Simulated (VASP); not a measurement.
# Bi2Te3 (R3m) in VASP: single point with PBEsol

Aim: the single point of Bi2Te3 with PBEsol.

Everything below comes from runs of VASP 6.6.1. Logs are shortened: lines on timing, memory, paths and dates and some standing lists are left out, and cuts for length are marked.

### Step 1. The cell of the first run

The structure is trigonal, space group R3m (No. 160). The conventional cell has a = 4.417 Å, b = 4.417 Å, c = 29.840 Å, α = 90.00°, β = 90.00°, γ = 120.00°. Within 4.0 Å of Bi (site symmetry 3m) lie 3 Te at 3.03 Å and 3 Bi at 3.43 Å. Bi (site symmetry 3m) has 9 Te at 3.27 to 4.68 Å and 9 Bi at 3.43 to 4.42 Å within 4.7 Å. Te (site symmetry 3m) has 6 Te at 3.04 to 3.45 Å within 4.0 Å. Within 4.0 Å of Te (site symmetry 3m) lie 3 Bi at 3.03 Å and 3 Te at 3.45 Å. Te (site symmetry 3m) has 3 Te at 3.04 Å and 3 Bi at 3.27 Å within 4.0 Å.

### Step 2. Single point, PBEsol

INCAR reads:

```
SYSTEM = Bi2Te3
PREC = Accurate ; ENCUT = 500
EDIFF = 1E-6 ; ISMEAR = 0
SIGMA = 0.15 ; LREAL = .False.
LASPH = .True. ; NELM = 120
ALGO = Normal ; ISIF = 2
LWAVE = .False. ; LCHARG = .False.
GGA = PS ; NBANDS = 32
GGA_COMPAT = .False. ; KPAR = 8
```

KPOINTS reads:

```
Automatic mesh
0
Gamma
  12 12 12
  0 0 0
```

POSCAR reads:

```
Bi2Te3
1.0
    2.2085012539      1.2750787934      9.9466700000
   -2.2085012539      1.2750787934      9.9466700000
    0.0000000000     -2.5501575869      9.9466700000
Bi Te
2 3
Direct
    0.8120000000      0.8120000000      0.8120000000
    0.4020000000      0.4020000000      0.4020000000
    0.6110000000      0.6110000000      0.6110000000
    0.2000000000      0.2000000000      0.2000000000
    0.0000000000      0.0000000000      0.0000000000
```

Potentials or basis: VASP PAW PBE potentials, release 64 (Bi_d, Te).

Run with:

```
$ cat potpaw_PBE.64/Bi_d/POTCAR potpaw_PBE.64/Te/POTCAR > POTCAR
$ mpirun -np 8 vasp_std > vasp.out
```

OUTCAR:

```text
SYSTEM = Bi2Te3
   PREC = Accurate
   ENCUT = 500
   EDIFF = 1E-6
   ISMEAR = 0
   LREAL = .False.
   LASPH = .True.
   NELM = 120
   ISIF = 2
   GGA = PS

 ion  position               nearest neighbor table
   1  0.812  0.812  0.812-   4 3.03   4 3.03   4 3.03   2 3.43   2 3.43   2 3.43
   2  0.402  0.402  0.402-   5 3.27   5 3.27   5 3.27   1 3.43   1 3.43   1 3.43
   3  0.611  0.611  0.611-   5 3.04   5 3.04   5 3.04   4 3.45   4 3.45   4 3.45
   4  0.200  0.200  0.200-   1 3.03   1 3.03   1 3.03   3 3.45   3 3.45   3 3.45
   5  0.000  0.000  0.000-   3 3.04   3 3.04   3 3.04   2 3.27   2 3.27   2 3.27

  LATTYP: Found a trigonal (rhomboedric) cell.
 ALAT       =    10.2683761037
 COS(alpha) =     0.9074829532

  Lattice vectors:

 A1 = (   2.2085012539,   1.2750787934,   9.9466700000)
 A2 = (  -2.2085012539,   1.2750787934,   9.9466700000)
 A3 = (   0.0000000000,  -2.5501575869,   9.9466700000)

Analysis of symmetry for initial positions (statically):
=====================================================================
 Subroutine PRICEL returns:
 Original cell was already a primitive cell.

 Routine SETGRP: Setting up the symmetry group for a
 trigonal (rhombohedral) supercell.

 Subroutine GETGRP returns: Found  6 space group operations
 (whereof  6 operations were pure point group operations)
 out of a pool of 12 trial point group operations.

The static configuration has the point symmetry C_3v.

Analysis of symmetry for dynamics (positions and initial velocities):
=====================================================================
 Subroutine PRICEL returns:
 Original cell was already a primitive cell.

 Routine SETGRP: Setting up the symmetry group for a
 trigonal (rhombohedral) supercell.

 Subroutine GETGRP returns: Found  6 space group operations
 (whereof  6 operations were pure point group operations)
 out of a pool of 12 trial point group operations.

The dynamic configuration has the point symmetry C_3v.

 Subroutine INISYM returns: Found  6 space group operations
 (whereof  6 operations are pure point group operations),
 and found     1 'primitive' translations

----------------------------------------------------------------------------------------

                                     Primitive cell

  volume of cell :     168.0597

  direct lattice vectors                    reciprocal lattice vectors
     2.208501254  1.275078793  9.946670000     0.226397879  0.130710876  0.033512053
    -2.208501254  1.275078793  9.946670000    -0.226397879  0.130710876  0.033512053
     0.000000000 -2.550157587  9.946670000     0.000000000 -0.261421753  0.033512053

  length of vectors
    10.268376104 10.268376104 10.268376104     0.263560981  0.263560981  0.263560981

  position of ions in fractional coordinates (direct lattice)
     0.812000000  0.812000000  0.812000000
     0.402000000  0.402000000  0.402000000
     0.611000000  0.611000000  0.611000000
     0.200000000  0.200000000  0.200000000
     0.000000000  0.000000000  0.000000000

  ion indices of the primitive-cell ions
   primitive index   ion index
                 1           1
                 2           2
                 3           3
                 4           4
                 5           5

----------------------------------------------------------------------------------------

 KPOINTS: Automatic mesh

Automatic generation of k-mesh.
 Grid dimensions read from file:
 generate k-points for:   12   12   12

 Generating k-lattice:

  Cartesian coordinates                     Fractional coordinates (reciprocal lattice)
     0.018866490  0.010892573  0.002792671     0.083333333 -0.000000000 -0.000000000
    -0.018866490  0.010892573  0.002792671    -0.000000000  0.083333333 -0.000000000
     0.000000000 -0.021785146  0.002792671    -0.000000000 -0.000000000  0.083333333

  Length of vectors
     0.021963415  0.021963415  0.021963415

  Shift w.r.t. Gamma in fractional coordinates (k-lattice)
     0.000000000  0.000000000  0.000000000

 Subroutine IBZKPT returns following result:
 ===========================================

 Found    189 irreducible k-points:

 Following reciprocal coordinates:
            Coordinates               Weight
  0.000000  0.000000  0.000000      1.000000
  0.083333 -0.000000  0.000000      6.000000
  0.166667  0.000000 -0.000000      6.000000
  0.250000  0.000000  0.000000      6.000000
  0.333333  0.000000  0.000000      6.000000
  0.416667 -0.000000  0.000000      6.000000
[... 16 lines left out ...]
  0.500000  0.166667  0.000000     12.000000
 -0.416667  0.166667  0.000000     12.000000
 [... further k-points ...]
   k-points           NKPTS =    189   k-points in BZ     NKDIM =    189   number of bands    NBANDS=     32
   number of dos      NEDOS =    301   number of ions     NIONS =      5
   total plane-waves  NPLWV = 512000
   dimension x,y,z NGX =    80 NGY =   80 NGZ =   80
   dimension x,y,z NGXF=   160 NGYF=  160 NGZF=  160
   ions per type =               2   3
   NGX,Y,Z   is equivalent  to a cutoff of  12.95, 12.95, 12.95 a.u.
   NGXF,Y,Z  is equivalent  to a cutoff of  25.90, 25.90, 25.90 a.u.
 SYSTEM =  Bi2Te3
   PREC   = accura    normal or accurate (medium, high low for compatibility)
   ISTART =      0    job   : 0-new  1-cont  2-samecut
   ICHARG =      2    charge: 1-file 2-atom 10-const
   ISPIN  =      1    spin polarized calculation?
   LNONCOLLINEAR =      F non collinear calculations
   LSORBIT =      F    spin-orbit coupling
   LASPH  =      T    aspherical Exc in radial PAW
   ENCUT  =  500.0 eV  36.75 Ry    6.06 a.u.  18.72 18.72 18.72*2*pi/ulx,y,z
   NELM   =    120;   NELMIN=  2; NELMDL= -5     # of ELM steps
   EDIFF  = 0.1E-05   stopping-criterion for ELM
   LREAL  =      F    real-space projection
   EDIFFG = 0.1E-04   stopping-criterion for IOM
   NSW    =      0    number of steps for IOM
   IBRION =     -1    ionic relax: 0-MD 1-quasi-New 2-CG
   NFREE  =      0    steps in history (QN), initial steepest desc. (CG)
   ISIF   =      2    stress and relaxation
   ISYM   =      2    0-nonsym 1-usesym 2-fastsym
   POTIM  = 0.5000    time-step for ionic-motion
   TEBEG  =    0.0;   TEEND  =   0.0 temperature during run
   PSTRESS=    0.0 pullay stress
   NELECT =      48.0000    total number of electrons
   NUPDOWN=      -1.0000    fix difference up-down
   EMIN   =  10.00;   EMAX   =-10.00  energy-range for DOS
   EFERMI =   0.00;   METHOD = LEGACY
   ISMEAR =     0;   SIGMA  =   0.15  broadening in eV -4-tet -1-fermi 0-gaus
   EFERMI_NEDOS =   21; number of points for ismear=-14 and -15
   IALGO  =     38    algorithm
   IMIX   =      4    mixing-type and parameters
     AMIX     =   0.40;   BMIX     =  1.00
     AMIX_MAG =   1.60;   BMIX_MAG =  1.00
  volume/ion in A,a.u.               =      33.61       226.82
  Fermi-wavevector in a.u.,A,eV,Ry     =   1.078121  2.037353 15.814652  1.162344
  Thomas-Fermi vector in A             =   2.214051
   LORBIT       =      0    0 simple, 1 ext, 2 COOP (PROOUT), +10 PAW based schemes
   GGA     = PS    functional components
   LHFCALC =     F    Hartree Fock is set to
   AEXX    =    0.0000 exact exchange contribution
   IVDW    =     0    specifies the selected vdW correction
   LEPSILON=     F    determine dielectric tensor
   LRPA    =     F    only Hartree local field effects (RPA)
 non-spin polarized calculation
 Gauss-broadening in eV      SIGMA  =   0.15
  energy-cutoff  :      500.00
  volume of cell :      168.06
 maximum number of plane-waves:      4290
 NGX is ok and might be reduce to    80

 number of electron      48.0000001 magnetization

 Free energy of the ion-electron system (eV)
  ---------------------------------------------------
  ext. energy  EPLUGINS =         0.00000000
  ---------------------------------------------------
  free energy    TOTEN  =       -18.92406644 eV

  energy without entropy =      -18.91009722  energy(sigma->0) =      -18.91708183

 E-fermi :   6.3026     XC(G=0):  -9.5581

 val. band max:        6.2909367384   @ k =   0.5000   0.5000   0.3333
 cond. band min:       6.3600749664   @ k =   0.4167   0.4167   0.3333
 fundamental gap:      0.0691382280
 Fermi energy:         6.3025979979

 k-point     1 :       0.0000    0.0000    0.0000
  band No.  band energies     occupation
      1     -16.7637      2.00000
      2     -16.7637      2.00000
      3     -16.7360      2.00000
      4     -16.7360      2.00000
      5     -16.7313      2.00000
      6     -16.1718      2.00000
[... 24 lines left out ...]
     31      10.8591      0.00000
     32      11.1361      0.00000

 k-point     2 :       0.0833   -0.0000    0.0000
  band No.  band energies     occupation
      1     -16.7639      2.00000
      2     -16.7630      2.00000
      3     -16.7362      2.00000
      4     -16.7358      2.00000
      5     -16.7308      2.00000
      6     -16.1721      2.00000
[... 24 lines left out ...]
     31      10.6806      0.00000
     32      10.9554      0.00000

 k-point     3 :       0.1667    0.0000   -0.0000
  band No.  band energies     occupation
      1     -16.7647      2.00000
      2     -16.7611      2.00000
      3     -16.7370      2.00000
      4     -16.7354      2.00000
      5     -16.7293      2.00000
      6     -16.1740      2.00000
[... 24 lines left out ...]
     31      10.1594      0.00000
     32      11.0929      0.00000

 k-point     4 :       0.2500    0.0000    0.0000
  band No.  band energies     occupation
      1     -16.7659      2.00000
      2     -16.7588      2.00000
      3     -16.7380      2.00000
      4     -16.7345      2.00000
      5     -16.7271      2.00000
      6     -16.1772      2.00000
[... 654 lines left out ...]
     31      10.3863      0.00000
     32      11.1452      0.00000

 k-point    23 :       0.5000    0.1667    0.0000
  band No.  band energies     occupation
      1     -16.7675      2.00000
      2     -16.7556      2.00000
      3     -16.7385      2.00000
      4     -16.7332      2.00000
      5     -16.7230      2.00000
      6     -16.1815      2.00000
[... 24 lines left out ...]
     31      10.2906      0.00000
     32      10.7612      0.00000

 k-point    24 :      -0.4167    0.1667    0.0000
  band No.  band energies     occupation
      1     -16.7678      2.00000
      2     -16.7552      2.00000
      3     -16.7386      2.00000
      4     -16.7328      2.00000
      5     -16.7227      2.00000
      6     -16.1821      2.00000
[... 24 lines left out ...]
     31      10.2341      0.00000
     32      10.7550      0.00000

 [... further k-points ...]

------------------------ aborting loop because EDIFF is reached ----------------------------------------

  FORCE on cell =-STRESS in cart. coord.  units (eV):
  Direction    XX          YY          ZZ          XY          YZ          ZX
  --------------------------------------------------------------------------------------
  -------------------------------------------------------------------------------------
  Total       -0.5707984     -0.5707984     -1.3917595      0.0000000      0.0000000      0.0000000
  in kB       -5.4416387     -5.4416387    -13.2681739      0.0000000      0.0000000      0.0000000
  external PRESSURE =      -8.0504838 kB  Pullay stress =       0.0000000 kB

 VOLUME and BASIS-vectors are now :
 -----------------------------------------------------------------------------
  energy-cutoff  :      500.00
  volume of cell :      168.06
      direct lattice vectors                 reciprocal lattice vectors
     2.208501254  1.275078793  9.946670000     0.226397879  0.130710876  0.033512053
    -2.208501254  1.275078793  9.946670000    -0.226397879  0.130710876  0.033512053
     0.000000000 -2.550157587  9.946670000     0.000000000 -0.261421753  0.033512053

 POSITION                                       TOTAL-FORCE (eV/Angst)
 -----------------------------------------------------------------------------------
      0.00000     -0.00000     24.23009         0.000000      0.000000     -0.847177
      0.00000     -0.00000     11.99568         0.000000      0.000000     -0.440323
      0.00000     -0.00000     18.23225         0.000000      0.000000     -0.682073
      0.00000     -0.00000      5.96800         0.000000     -0.000000      0.793732
      0.00000      0.00000      0.00000         0.000000     -0.000000      1.175841
 -----------------------------------------------------------------------------------
    total drift:                               -0.000000     -0.000000      0.000187

  FREE ENERGIE OF THE ION-ELECTRON SYSTEM (eV)
  ---------------------------------------------------
  free  energy   TOTEN  =       -18.9240664359 eV

  energy  without entropy=      -18.9100972185  energy(sigma->0) =      -18.91708183
```

Wall time 10 min (8 MPI ranks of AMD EPYC 7R13 (Zen 3), shared host); peak memory 1.5 GiB.

What came out:

* Free energy: -18.9241 eV
* Pressure: -0.8 GPa
* Largest force: 1.176 eV/Å
* Band gap on the k mesh: zero (bands 24 and 25 overlap by 0.12 eV)

Forces on the atoms (eV/Å):
```
Bi   0.000  0.000 -0.847
Bi   0.000  0.000 -0.440
Te   0.000  0.000 -0.682
Te   0.000  0.000  0.794
Te   0.000  0.000  1.176
```

Caveat: the PAW data sets were made with another functional, which shifts forces and pressure a little; spin-orbit coupling is left out, which moves the levels of the heavy elements.

The gap in the log of VASP goes by the Fermi energy; the results here count the filled bands.